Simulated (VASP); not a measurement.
# Li (Fm-3m) in VASP: single point with PBEsol

Aim: the single point of Li with PBEsol.

Program: VASP 6.6.1. These are calculated values, not measurements. Logs are shortened: lines on timing, memory, paths and dates and some standing lists are left out, and cuts for length are marked.

### Step 1. The cell of the first run

Symmetry: Fm-3m, No. 225, cubic system. Conventional cell: a = 6.302 Å, b = 6.302 Å, c = 6.302 Å, α = 90.00°, β = 90.00°, γ = 90.00°. Within 3.6 Å of Li (site symmetry -43m) lie 10 Li at 2.73 to 3.15 Å. Li (site symmetry m-3m) has 8 Li at 2.73 Å within 3.6 Å.

This isn't the form of Li at room conditions, which is bcc.

### Step 2. Single point, PBEsol

File INCAR:

```
ALGO = Normal ; EDIFF = 1E-6
ENCUT = 750 ; GGA = PS
GGA_COMPAT = False ; ISIF = 2
ISMEAR = -1 ; LASPH = True
LCHARG = True ; LELF = True
LREAL = False ; LVHAR = True
LWAVE = False ; NBANDS = 12
NELM = 120 ; PREC = Accurate
SIGMA = 0.15
```

File KPOINTS:

```
k-points
0
Gamma
  6 6 6
```

File POSCAR:

```
Li
1.0
    0.0000000000      3.1510000000      3.1510000000
    3.1510000000      0.0000000000      3.1510000000
    3.1510000000      3.1510000000      0.0000000000
Li
3
Direct
    0.2500000000      0.2500000000      0.2500000000
    0.7500000000      0.7500000000      0.7500000000
    0.5000000000      0.5000000000      0.5000000000
```

Potentials or basis: VASP PAW PBE potentials, release 64 (Li_sv).

Started as:

```bash
> cat potpaw_PBE.64/Li_sv/POTCAR > POTCAR
> mpirun -np 1 vasp_std > vasp.out
```

OUTCAR:

```text
EDIFF = 1E-6
   ENCUT = 750
   GGA = PS
   ISIF = 2
   ISMEAR = -1
   LASPH = True
   LREAL = False
   NELM = 120
   PREC = Accurate

 ion  position               nearest neighbor table
   1  0.250  0.250  0.250-
   2  0.750  0.750  0.750-
   3  0.500  0.500  0.500-

  LATTYP: Found a face centered cubic cell.
 ALAT       =     6.3020000000

  Lattice vectors:

 A1 = (   0.0000000000,   3.1510000000,   3.1510000000)
 A2 = (   3.1510000000,   0.0000000000,   3.1510000000)
 A3 = (   3.1510000000,   3.1510000000,   0.0000000000)

Analysis of symmetry for initial positions (statically):
=====================================================================
 Subroutine PRICEL returns:
 Original cell was already a primitive cell.

 Routine SETGRP: Setting up the symmetry group for a
 face centered cubic supercell.

 Subroutine GETGRP returns: Found 48 space group operations
 (whereof 48 operations were pure point group operations)
 out of a pool of 48 trial point group operations.

The static configuration has the point symmetry O_h .

Analysis of symmetry for dynamics (positions and initial velocities):
=====================================================================
 Subroutine PRICEL returns:
 Original cell was already a primitive cell.

 Routine SETGRP: Setting up the symmetry group for a
 face centered cubic supercell.

 Subroutine GETGRP returns: Found 48 space group operations
 (whereof 48 operations were pure point group operations)
 out of a pool of 48 trial point group operations.

The dynamic configuration has the point symmetry O_h .

 Subroutine INISYM returns: Found 48 space group operations
 (whereof 48 operations are pure point group operations),
 and found     1 'primitive' translations

----------------------------------------------------------------------------------------

                                     Primitive cell

  volume of cell :      62.5713

  direct lattice vectors                    reciprocal lattice vectors
     0.000000000  3.151000000  3.151000000    -0.158679784  0.158679784  0.158679784
     3.151000000  0.000000000  3.151000000     0.158679784 -0.158679784  0.158679784
     3.151000000  3.151000000  0.000000000     0.158679784  0.158679784 -0.158679784

  length of vectors
     4.456186935  4.456186935  4.456186935     0.274841448  0.274841448  0.274841448

  position of ions in fractional coordinates (direct lattice)
     0.250000000  0.250000000  0.250000000
     0.750000000  0.750000000  0.750000000
     0.500000000  0.500000000  0.500000000

  ion indices of the primitive-cell ions
   primitive index   ion index
                 1           1
                 2           2
                 3           3

----------------------------------------------------------------------------------------

 KPOINTS: k-points

Automatic generation of k-mesh.
 Grid dimensions read from file:
 generate k-points for:    6    6    6

 Generating k-lattice:

  Cartesian coordinates                     Fractional coordinates (reciprocal lattice)
    -0.026446631  0.026446631  0.026446631     0.166666667  0.000000000  0.000000000
     0.026446631 -0.026446631  0.026446631     0.000000000  0.166666667  0.000000000
     0.026446631  0.026446631 -0.026446631     0.000000000  0.000000000  0.166666667

  Length of vectors
     0.045806908  0.045806908  0.045806908

  Shift w.r.t. Gamma in fractional coordinates (k-lattice)
     0.000000000  0.000000000  0.000000000

 Subroutine IBZKPT returns following result:
 ===========================================

 Found     16 irreducible k-points:

 Following reciprocal coordinates:
            Coordinates               Weight
  0.000000  0.000000  0.000000      1.000000
  0.166667  0.000000  0.000000      8.000000
  0.333333  0.000000  0.000000      8.000000
  0.500000  0.000000  0.000000      4.000000
  0.166667  0.166667  0.000000      6.000000
  0.333333  0.166667  0.000000     24.000000
[... 8 lines left out ...]
 -0.333333  0.333333  0.166667     24.000000
 -0.333333  0.500000  0.166667     12.000000
   k-points           NKPTS =     16   k-points in BZ     NKDIM =     16   number of bands    NBANDS=     12
   number of dos      NEDOS =    301   number of ions     NIONS =      3
   total plane-waves  NPLWV =  64000
   dimension x,y,z NGX =    40 NGY =   40 NGZ =   40
   dimension x,y,z NGXF=    80 NGYF=   80 NGZF=   80
   ions per type =               3
   NGX,Y,Z   is equivalent  to a cutoff of  14.92, 14.92, 14.92 a.u.
   NGXF,Y,Z  is equivalent  to a cutoff of  29.85, 29.85, 29.85 a.u.
 SYSTEM =  unknown system
   PREC   = accura    normal or accurate (medium, high low for compatibility)
   ISTART =      0    job   : 0-new  1-cont  2-samecut
   ICHARG =      2    charge: 1-file 2-atom 10-const
   ISPIN  =      1    spin polarized calculation?
   LNONCOLLINEAR =      F non collinear calculations
   LSORBIT =      F    spin-orbit coupling
   LASPH  =      T    aspherical Exc in radial PAW
   ENCUT  =  750.0 eV  55.12 Ry    7.42 a.u.   9.95  9.95  9.95*2*pi/ulx,y,z
   NELM   =    120;   NELMIN=  2; NELMDL= -5     # of ELM steps
   EDIFF  = 0.1E-05   stopping-criterion for ELM
   LREAL  =      F    real-space projection
   EDIFFG = 0.1E-04   stopping-criterion for IOM
   NSW    =      0    number of steps for IOM
   IBRION =     -1    ionic relax: 0-MD 1-quasi-New 2-CG
   NFREE  =      0    steps in history (QN), initial steepest desc. (CG)
   ISIF   =      2    stress and relaxation
   ISYM   =      2    0-nonsym 1-usesym 2-fastsym
   POTIM  = 0.5000    time-step for ionic-motion
   TEBEG  =    0.0;   TEEND  =   0.0 temperature during run
   PSTRESS=    0.0 pullay stress
   NELECT =       9.0000    total number of electrons
   NUPDOWN=      -1.0000    fix difference up-down
   EMIN   =  10.00;   EMAX   =-10.00  energy-range for DOS
   EFERMI =   0.00;   METHOD = LEGACY
   ISMEAR =    -1;   SIGMA  =   0.15  broadening in eV -4-tet -1-fermi 0-gaus
   EFERMI_NEDOS =   21; number of points for ismear=-14 and -15
   IALGO  =     38    algorithm
   IMIX   =      4    mixing-type and parameters
     AMIX     =   0.40;   BMIX     =  1.00
     AMIX_MAG =   1.60;   BMIX_MAG =  1.00
  volume/ion in A,a.u.               =      20.86       140.75
  Fermi-wavevector in a.u.,A,eV,Ry     =   0.857756  1.620924 10.010431  0.735746
  Thomas-Fermi vector in A             =   1.974858
   LORBIT       =      0    0 simple, 1 ext, 2 COOP (PROOUT), +10 PAW based schemes
   GGA     = PS    functional components
   LHFCALC =     F    Hartree Fock is set to
   AEXX    =    0.0000 exact exchange contribution
   IVDW    =     0    specifies the selected vdW correction
   LEPSILON=     F    determine dielectric tensor
   LRPA    =     F    only Hartree local field effects (RPA)
 non-spin polarized calculation
  energy-cutoff  :      750.00
  volume of cell :       62.57
 maximum number of plane-waves:      2954
   NGX = 19   NGY = 19   NGZ = 19

 number of electron       8.9999996 magnetization

 Free energy of the ion-electron system (eV)
  ---------------------------------------------------
  ext. energy  EPLUGINS =         0.00000000
  ---------------------------------------------------
  free energy    TOTEN  =        -5.18089679 eV

  energy without entropy =       -5.09182060  energy(sigma->0) =       -5.13635869

 E-fermi :   0.6235     XC(G=0):  -6.9296

 val. band max:        0.4338281204   @ k =  -0.3333   0.5000   0.1667
 cond. band min:       0.7024381847   @ k =  -0.3333   0.3333   0.0000
 fundamental gap:      0.2686100643
 Fermi energy:         0.6234945095

 k-point     1 :       0.0000    0.0000    0.0000
  band No.  band energies     occupation
      1     -45.6632      2.00000
      2     -45.5710      2.00000
      3     -45.5690      2.00000
      4      -2.9585      2.00000
      5       4.8678      0.00000
      6       4.8678      0.00000
      7       4.8678      0.00000
      8       5.3351      0.00000
      9       5.3351      0.00000
     10       5.3351      0.00000
     11       8.9951      0.00000
     12       8.9951      0.00000

 k-point     2 :       0.1667    0.0000    0.0000
  band No.  band energies     occupation
      1     -45.6612      2.00000
      2     -45.5721      2.00000
      3     -45.5699      2.00000
      4      -2.7256      2.00000
      5       2.8345      0.00000
      6       4.1855      0.00000
      7       4.1855      0.00000
      8       6.0783      0.00000
      9       6.0783      0.00000
     10       7.0804      0.00000
     11       8.0851      0.00000
     12       8.0851      0.00000

 k-point     3 :       0.3333    0.0000    0.0000
  band No.  band energies     occupation
      1     -45.6568      2.00000
      2     -45.5745      2.00000
      3     -45.5718      2.00000
      4      -2.0261      2.00000
      5       0.8027      0.46481
      6       3.7692      0.00000
      7       3.7692      0.00000
      8       5.5483      0.00000
      9       5.5483      0.00000
     10       8.2098      0.00000
     11       8.3464      0.00000
     12       9.3747      0.00000

 k-point     4 :       0.5000    0.0000    0.0000
  band No.  band energies     occupation
      1     -45.6545      2.00000
      2     -45.5757      2.00000
      3     -45.5728      2.00000
      4      -1.0105      1.99996
      5      -0.6716      1.99964
      6       3.6874      0.00000
      7       3.6874      0.00000
      8       5.1144      0.00000
      9       5.1144      0.00000
     10       8.2254      0.00000
     11       8.6242      0.00000
     12      11.4619      0.00000

 k-point     5 :       0.1667    0.1667    0.0000
  band No.  band energies     occupation
      1     -45.6605      2.00000
      2     -45.5726      2.00000
      3     -45.5701      2.00000
      4      -2.6470      2.00000
      5       3.1674      0.00000
      6       3.1674      0.00000
      7       4.5301      0.00000
      8       4.9602      0.00000
      9       6.3593      0.00000
     10       7.4521      0.00000
     11       7.4521      0.00000
     12       9.7651      0.00000
[... 108 lines left out ...]
      1     -45.6515      2.00000
      2     -45.5780      2.00000
      3     -45.5734      2.00000
      4      -0.3447      1.99686
      5       0.1850      1.89797
      6       1.5796      0.00340
      7       1.5796      0.00340
      8       4.9029      0.00000
      9       5.2285      0.00000
     10      10.9811      0.00000
     11      10.9811      0.00000
     12      12.3090      0.00000

 k-point    14 :       0.5000    0.3333    0.1667
  band No.  band energies     occupation
      1     -45.6539      2.00000
      2     -45.5757      2.00000
      3     -45.5735      2.00000
      4      -1.3986      2.00000
      5       1.2055      0.04046
      6       1.4171      0.01002
      7       2.3826      0.00002
      8       6.2010      0.00000
      9       6.3781      0.00000
     10       7.5763      0.00000
     11       9.7138      0.00000
     12      10.9502      0.00000

 k-point    15 :      -0.3333    0.3333    0.1667
  band No.  band energies     occupation
      1     -45.6523      2.00000
      2     -45.5757      2.00000
      3     -45.5749      2.00000
      4      -0.3563      1.99709
      5      -0.1212      1.98613
      6       1.5757      0.00349
      7       1.6217      0.00257
      8       6.2601      0.00000
      9       6.9730      0.00000
     10       8.3672      0.00000
     11       9.4209      0.00000
     12      10.3983      0.00000

 k-point    16 :      -0.3333    0.5000    0.1667
  band No.  band energies     occupation
      1     -45.6515      2.00000
      2     -45.5768      2.00000
      3     -45.5746      2.00000
      4      -0.0346      1.97544
      5       0.4338      1.55958
      6       0.8532      0.35557
      7       1.0870      0.08706
      8       6.2360      0.00000
      9       6.3311      0.00000
     10       8.7637      0.00000
     11       9.7951      0.00000
     12      11.2906      0.00000

------------------------ aborting loop because EDIFF is reached ----------------------------------------

  FORCE on cell =-STRESS in cart. coord.  units (eV):
  Direction    XX          YY          ZZ          XY          YZ          ZX
  --------------------------------------------------------------------------------------
  -------------------------------------------------------------------------------------
  Total        0.7314374      0.7314374      0.7314374      0.0000000      0.0000000      0.0000000
  in kB       18.7289122     18.7289122     18.7289122      0.0000000      0.0000000      0.0000000
  external PRESSURE =      18.7289122 kB  Pullay stress =       0.0000000 kB

 VOLUME and BASIS-vectors are now :
 -----------------------------------------------------------------------------
  energy-cutoff  :      750.00
  volume of cell :       62.57
      direct lattice vectors                 reciprocal lattice vectors
     0.000000000  3.151000000  3.151000000    -0.158679784  0.158679784  0.158679784
     3.151000000  0.000000000  3.151000000     0.158679784 -0.158679784  0.158679784
     3.151000000  3.151000000  0.000000000     0.158679784  0.158679784 -0.158679784

 POSITION                                       TOTAL-FORCE (eV/Angst)
 -----------------------------------------------------------------------------------
      1.57550      1.57550      1.57550         0.000000      0.000000      0.000000
      4.72650      4.72650      4.72650        -0.000000     -0.000000     -0.000000
      3.15100      3.15100      3.15100        -0.000000     -0.000000     -0.000000
 -----------------------------------------------------------------------------------
    total drift:                                0.000000     -0.000000      0.000000

  FREE ENERGIE OF THE ION-ELECTRON SYSTEM (eV)
  ---------------------------------------------------
  free  energy   TOTEN  =        -5.1808967881 eV

  energy  without entropy=       -5.0918205986  energy(sigma->0) =       -5.13635869
```

Run time: 24 s. Hardware: 1 thread of Intel Xeon 8481C, shared host; peak memory 0.22 GiB.

Results:

```yaml
Free_energy: -5.1809 eV
Pressure: 1.9 GPa
Band_gap_on_the_k_mesh: zero (an odd number of electrons rules out a gap without spin polarisation)
```

Caveat: the PAW data sets were made with another functional, which shifts forces and pressure a little.

The gap in the log of VASP goes by the Fermi energy; the results here count the filled bands.